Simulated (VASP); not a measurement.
BaB2Ir2, 10 atoms in the cell. The cell holds a slab with vacuum, 10 atoms: a = 3.908 Å, b = 3.825 Å, c = 21.469 Å, α = 90.00°, β = 90.00°, γ = 89.87°. 

```yaml
Program: VASP 6.6.1
Task: single point
Functional: PBE
Potentials_or_basis: VASP PAW PBE potentials, release 64 (Ir, B, Ba_sv)
Cutoff: 420 eV
k_mesh: 4 × 4 × 1
Occupations: methfessel-paxton, width 0.15 eV
Spin: no spin polarisation
Dipole_correction: no
Further_INCAR_settings: ALGO = Normal; EDIFF = 1e-06; NBANDS = 45; NELMDL = -8
```

Potentials or basis: VASP PAW PBE potentials, release 64 (Ir, B, Ba_sv).

Command:

```bash
$ cat potpaw_PBE.64/Ir/POTCAR potpaw_PBE.64/B/POTCAR potpaw_PBE.64/Ba_sv/POTCAR > POTCAR
$ mpirun -np 1 vasp_std > vasp.out
```

Hardware: 1 thread of Intel Xeon 8259CL, with other jobs on the host.

Task: Estimate the wall time of this run.

Result: It took 4.7 min on 1 thread of Intel Xeon 8259CL, with other jobs on the host, peak memory 0.37 GiB. Counts: scf iterations 30, k points 10.
